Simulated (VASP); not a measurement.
Hf2ZrS6:

```
Zr Hf S
1.0
     3.57705    0.00000    0.00000
    -1.78852    3.09781    0.00000
     0.00000    0.00000   17.85414
Zr Hf S
1 2 6
Direct
  0.00000 0.00000 0.50000
  0.00000 0.00000 0.83333
  0.00000 0.00000 0.16667
  0.66667 0.33333 0.08798
  0.66667 0.33333 0.42132
  0.66667 0.33333 0.75465
  0.33333 0.66667 0.91202
  0.33333 0.66667 0.24535
  0.33333 0.66667 0.57868
```

```yaml
Program: VASP 6.6.1
Task: relaxation of cell and atoms
Functional: PBE
Potentials_or_basis: VASP PAW PBE potentials, release 64 (Zr_sv, Hf_pv, S)
Cutoff: 600 eV
k_mesh: 6 × 6 × 1
Occupations: gaussian, width 0.1 eV
Spin: no spin polarisation
```

At the start: pressure 7.9 GPa; volume 21.98 Å³/atom.

Question: Where does the relaxation end?

Answer: Over 20 steps the energy falls by 44.5 meV/atom and the volume is 25.67 Å³/atom (+16.8 %); space group P-3m1 (No. 164, to 0.1 Å) before and after.

Step by step:
```
step  energy change (eV)  largest force (eV/Å)  pressure (GPa)  volume (Å³)
   1              0.0000                1.1131            7.93       197.84
   2              0.2970                1.3332           -7.89       230.64
   3             -0.3489                0.2060           -0.04       210.87
   4             -0.3491                0.1850            0.11       210.57
   5             -0.3490                0.1670            0.25       210.31
   6             -0.3544                0.1179            0.23       210.93
   7             -0.3612                0.1623            0.19       212.78
   8             -0.3663                0.1817           -0.05       214.15
   9             -0.3740                0.2378           -0.72       218.28
  10             -0.3761                0.2215           -0.65       218.47
  11             -0.3816                0.1724           -0.44       219.04
  12             -0.3890                0.0715           -0.02       220.18
  13             -0.3896                0.1425            0.85       222.41
  14             -0.3917                0.0462            0.45       221.40
  15             -0.3937                0.0537            0.37       222.72
  16             -0.3962                0.0690            0.21       225.21
  17             -0.3974                0.1165           -0.06       230.19
  18             -0.3976                0.1014            0.01       228.96
  19             -0.3992                0.0709           -0.01       229.76
  20             -0.4007                0.0286           -0.03       231.03
```

Final structure:
```xyz
9
Lattice="3.6615 0.0000 0.0000 -1.8307 3.1709 0.0000 0.0000 0.0000 19.8987" Properties=species:S:1:pos:R:3 pbc="T T T"
Zr    0.0000    0.0000    9.9494
Hf    3.6615    0.0000   16.5811
Hf    0.0000    0.0000    3.3176
S     1.8307    1.0570    1.8800
S     1.8307    1.0570    8.4930
S     1.8307    1.0570   15.1440
S     0.0000    2.1140   18.0187
S     0.0000    2.1140    4.7547
S     0.0000    2.1140   11.4057
```

Caveat: the volume moved by over 15 % at a fixed basis, so the end points are rough; this functional lacks dispersion, which binds layers or chains, so the pressure and a relaxed spacing across them are unreliable.

The PBE cell relaxation behind this (9 atoms in its input) took 23 min of wall time on one MPI rank of Intel Xeon Platinum 8259CL (Skylake/Cascade Lake). The command was `mpirun -np 1 vasp_std > vasp.out`. The host was shared with other jobs, which can slow a run.
